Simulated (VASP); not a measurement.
# Cd (C2/c) in VASP: single point with RPBE

Aim: the single point of Cd with RPBE.

All numbers are computed with VASP 6.6.1; they aren't measurements. Logs are shortened: lines on timing, memory, paths and dates and some standing lists are left out, and cuts for length are marked.

**1. The cell of the first run**

Symmetry: C2/c, No. 15, monoclinic system. The conventional cell has a = 3.097 Å, b = 6.473 Å, c = 4.942 Å, α = 90.00°, β = 90.62°, γ = 90.00°. Within 4.1 Å of Cd (site symmetry 2) lie 12 Cd at 3.10 to 3.59 Å.

**2. Single point, RPBE (24.76 Å³/atom)**

The input, INCAR:

```
SYSTEM = Cd
  PREC = Accurate
  ENCUT = 520
  EDIFF = 1E-6
  ISMEAR = -1
  SIGMA = 0.1
  LREAL = .FALSE.
  LASPH = .TRUE.
  NELM = 80
  ALGO = Normal
  ISIF = 2
  LWAVE = .FALSE.
  LCHARG = .TRUE.
  GGA = RP
  LELF = .TRUE.
  LVHAR = .TRUE.
  NBANDS = 19
```

The input, KPOINTS:

```
regular mesh
0
G
  21 21 11
  0 0 0
```

The input, POSCAR:

```
Cd
1.0
   -2.4688767242      2.1081861972      1.5271969915
    2.1081861972     -2.4688767242      1.5271969915
    3.8007626827      3.8007626827     -2.1878023524
Cd
2
Direct
    0.9625107206      0.0374892794      0.0000000000
    0.7874892794      0.2125107206      0.5000000000
```

Potentials or basis: VASP PAW PBE potentials, release 64 (Cd).

Command:

```console
> cat potpaw_PBE.64/Cd/POTCAR > POTCAR
> mpirun -np 1 vasp_std > vasp.out
```

OUTCAR:

```text
SYSTEM = Cd
   PREC = Accurate
   ENCUT = 520
   EDIFF = 1E-6
   ISMEAR = -1
   LREAL = .FALSE.
   LASPH = .TRUE.
   NELM = 80
   ISIF = 2
   GGA = RP

 ion  position               nearest neighbor table
   1  0.963  0.037  0.000-   2 3.11   2 3.11   2 3.14   2 3.14   2 3.24   2 3.24
   2  0.787  0.213  0.500-   1 3.11   1 3.11   1 3.14   1 3.14   1 3.24   1 3.24

  Warning from LATTYP: Got some problem with cell dimensions!
  Tried to take original basis but could not verify dimensions!
  LATTYP: Found a base centered monoclinic cell.
 ALAT       =     3.0966946759
 B/A-ratio  =     2.0902753215
 C/A-ratio  =     1.5957582436
 COS(beta)  =    -0.0108027329

  Lattice vectors:

 A1 = (   2.4688767242,  -2.1081861972,  -1.5271969915)
 A2 = (  -2.1081861972,   2.4688767242,  -1.5271969915)
 A3 = (   3.4400721557,   3.4400721557,   0.8665916306)

Analysis of symmetry for initial positions (statically):
=====================================================================
 Subroutine PRICEL returns:
 Original cell was already a primitive cell.

 Routine SETGRP: Setting up the symmetry group for a
 base centered monoclinic supercell.

 Subroutine GETGRP returns: Found  4 space group operations
 (whereof  2 operations were pure point group operations)
 out of a pool of  4 trial point group operations.

The static configuration has the point symmetry C_2 .
 The point group associated with its full space group is C_2h.

Analysis of symmetry for dynamics (positions and initial velocities):
=====================================================================
 Subroutine PRICEL returns:
 Original cell was already a primitive cell.

 Routine SETGRP: Setting up the symmetry group for a
 base centered monoclinic supercell.

 Subroutine GETGRP returns: Found  4 space group operations
 (whereof  2 operations were pure point group operations)
 out of a pool of  4 trial point group operations.

The dynamic configuration has the point symmetry C_2 .
 The point group associated with its full space group is C_2h.

 Subroutine INISYM returns: Found  4 space group operations
 (whereof  2 operations are pure point group operations),
 and found     1 'primitive' translations

----------------------------------------------------------------------------------------

                                     Primitive cell

  volume of cell :      49.5234
[... 84 lines left out ...]
   LNONCOLLINEAR =      F non collinear calculations
   LSORBIT =      F    spin-orbit coupling
   LASPH  =      T    aspherical Exc in radial PAW
   ENCUT  =  520.0 eV  38.22 Ry    6.18 a.u.   6.67  6.67 10.79*2*pi/ulx,y,z
   NELM   =     80;   NELMIN=  2; NELMDL= -5     # of ELM steps
   EDIFF  = 0.1E-05   stopping-criterion for ELM
   LREAL  =      F    real-space projection
   EDIFFG = 0.1E-04   stopping-criterion for IOM
   NSW    =      0    number of steps for IOM
   IBRION =     -1    ionic relax: 0-MD 1-quasi-New 2-CG
   NFREE  =      0    steps in history (QN), initial steepest desc. (CG)
   ISIF   =      2    stress and relaxation
   ISYM   =      2    0-nonsym 1-usesym 2-fastsym
   POTIM  = 0.5000    time-step for ionic-motion
   TEBEG  =    0.0;   TEEND  =   0.0 temperature during run
   PSTRESS=    0.0 pullay stress
   NELECT =      24.0000    total number of electrons
   NUPDOWN=      -1.0000    fix difference up-down
   EMIN   =  10.00;   EMAX   =-10.00  energy-range for DOS
   EFERMI =   0.00;   METHOD = LEGACY
   ISMEAR =    -1;   SIGMA  =   0.10  broadening in eV -4-tet -1-fermi 0-gaus
   EFERMI_NEDOS =   21; number of points for ismear=-14 and -15
   IALGO  =     38    algorithm
   IMIX   =      4    mixing-type and parameters
     AMIX     =   0.40;   BMIX     =  1.00
     AMIX_MAG =   1.60;   BMIX_MAG =  1.00
  volume/ion in A,a.u.               =      24.76       167.10
  Fermi-wavevector in a.u.,A,eV,Ry     =   1.285904  2.430006 22.497890  1.653548
  Thomas-Fermi vector in A             =   2.418010
   LORBIT       =      0    0 simple, 1 ext, 2 COOP (PROOUT), +10 PAW based schemes
   GGA     = RP    functional components
   LHFCALC =     F    Hartree Fock is set to
   AEXX    =    0.0000 exact exchange contribution
   IVDW    =     0    specifies the selected vdW correction
   LEPSILON=     F    determine dielectric tensor
   LRPA    =     F    only Hartree local field effects (RPA)
 non-spin polarized calculation
  energy-cutoff  :      520.00
  volume of cell :       49.52
 maximum number of plane-waves:      1350
   NGX = 13   NGY = 13   NGZ = 21

 number of electron      24.0000000 magnetization

 Free energy of the ion-electron system (eV)
  ---------------------------------------------------
  ext. energy  EPLUGINS =         0.00000000
  ---------------------------------------------------
  free energy    TOTEN  =        -0.69417207 eV

  energy without entropy =       -0.67121822  energy(sigma->0) =       -0.68269514

 E-fermi :   2.1806     XC(G=0): -10.1875

 val. band max:        2.1785744487   @ k =  -0.2381   0.0476   0.1818
 cond. band min:       2.1896666644   @ k =  -0.4286   0.1905   0.3636
 fundamental gap:      0.0110922157
 Fermi energy:         2.1806388635

 k-point     1 :       0.0000    0.0000    0.0000
  band No.  band energies     occupation
      1      -7.2080      2.00000
      2      -6.9526      2.00000
      3      -6.9092      2.00000
      4      -6.7996      2.00000
      5      -6.6111      2.00000
      6      -6.5897      2.00000
[... 505 lines left out ...]
      6      -6.4799      2.00000
[... 11 lines left out ...]
     18      11.8132      0.00000
     19      13.1644      0.00000

 [... further k-points ...]

------------------------ aborting loop because EDIFF is reached ----------------------------------------

  FORCE on cell =-STRESS in cart. coord.  units (eV):
  Direction    XX          YY          ZZ          XY          YZ          ZX
  --------------------------------------------------------------------------------------
  -------------------------------------------------------------------------------------
  Total        0.0070008      0.0070008      0.0975469      0.0999093     -0.0381613     -0.0381613
  in kB        0.2264888      0.2264888      3.1558290      3.2322595     -1.2345921     -1.2345930
  external PRESSURE =       1.2029355 kB  Pullay stress =       0.0000000 kB

 VOLUME and BASIS-vectors are now :
 -----------------------------------------------------------------------------
  energy-cutoff  :      520.00
  volume of cell :       49.52
      direct lattice vectors                 reciprocal lattice vectors
    -2.468876724  2.108186197  1.527196992    -0.008139568  0.210341152  0.351274983
     2.108186197 -2.468876724  1.527196992     0.210341152 -0.008139568  0.351274983
     3.800762683  3.800762683 -2.187802352     0.141146960  0.141146960  0.033335825

 POSITION                                       TOTAL-FORCE (eV/Angst)
 -----------------------------------------------------------------------------------
     -2.29729      1.93660      1.52720        -0.000239      0.000239     -0.000000
      0.40418      3.03589      0.43330         0.000239     -0.000239      0.000000
 -----------------------------------------------------------------------------------
    total drift:                               -0.000000     -0.000000      0.000000

  FREE ENERGIE OF THE ION-ELECTRON SYSTEM (eV)
  ---------------------------------------------------
  free  energy   TOTEN  =        -0.6941720658 eV

  energy  without entropy=       -0.6712182155  energy(sigma->0) =       -0.68269514
```

stdout:

```text
POSCAR found type information on POSCAR Cd
 POSCAR found :  1 types and       2 ions
 scaLAPACK will be used
 -----------------------------------------------------------------------------
|                                                                             |
|                                                                             |
|     You enforced a specific xc type in the INCAR file but a different       |
|     I HOPE YOU KNOW WHAT YOU ARE DOING!                                     |
|                                                                             |
 -----------------------------------------------------------------------------

 LDA part: xc-table for (Slater+PW92), standard interpolation
 POSCAR, INCAR and KPOINTS ok, starting setup
 FFT: planning ... GRIDC
 FFT: planning ... GRID_SOFT
 FFT: planning ... GRID
 WAVECAR not read
 entering main loop
```

It took 21 min on 1 thread of AMD EPYC (Zen 3), shared host; peak memory 0.94 GiB.

What came out:

| Item | Value |
| --- | --- |
| Free energy | -0.6942 eV |
| Pressure | 0.1 GPa |
| Band gap on the k mesh | zero (bands 12 and 13 overlap by 3.35 eV) |

Stress tensor (GPa, compression positive):
```
 0.02  0.32 -0.12
 0.32  0.02 -0.12
-0.12 -0.12  0.32
```

Caveat: the PAW data sets were made with another functional, which shifts forces and pressure a little.
